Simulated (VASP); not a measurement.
Write the native input for VASP 6.6.1 that does the following.

```
Task                   : single point
Functional             : PBE
Dispersion             : D3(BJ)
Potentials or basis    : VASP PAW PBE potentials, release 64 (Pd, O, S)
Cutoff                 : 520 eV
k mesh                 : 12 × 12 × 1
Occupations            : gaussian, width 0.1 eV
Spin                   : no spin polarisation
Dipole correction      : yes
Further INCAR settings : ALGO = Normal; EDIFF = 1e-06; NBANDS = 18; NELMDL = -8
```

The structure of PdSO lies in POSCAR:

```
PdSO
1.0
    3.8963887995      0.0000000000      0.0000000000
   -1.9481943998      3.3743716833      0.0000000000
    0.0000000000      0.0000000000     32.0000000000
Pd O S
1 1 1
Direct
    0.0000000000      0.0000000000      0.4968430532
    0.3333333333      0.6666666667      0.5269334438
    0.3333333333      0.6666666667      0.4762235030
```

One way to write it, as run:

INCAR

```
SYSTEM = PdSO
PREC = Accurate
ENCUT = 520
EDIFF = 1E-6
ISMEAR = 0
SIGMA = 0.1
LREAL = .False.
LASPH = .True.
NELM = 120
ALGO = Normal
ISIF = 2
LWAVE = .False.
LCHARG = .False.
LDIPOL = .True.
IDIPOL = 3
DIPOL = 0.5 0.5 0.500
GGA = PE
IVDW = 12
NBANDS = 18
GGA_COMPAT = .False.
NELMDL = -8
```

KPOINTS

```
Automatic mesh
0
Gamma
  12 12 1
  0 0 0
```

Potentials or basis: VASP PAW PBE potentials, release 64 (Pd, O, S).

Run with:

```console
$ cat potpaw_PBE.64/Pd/POTCAR potpaw_PBE.64/O/POTCAR potpaw_PBE.64/S/POTCAR > POTCAR
$ mpirun -np 1 vasp_std > vasp.out
```

It gave:

```yaml
Largest_force: 0.055 eV/Å
Band_gap_on_the_k_mesh: zero (bands 11 and 12 overlap by 0.20 eV)
Dispersion_energy_per_atom: -0.145 eV
```

It took 7.5 min on 1 thread of Intel Xeon 8481C, on a shared host, peak memory 0.62 GiB.
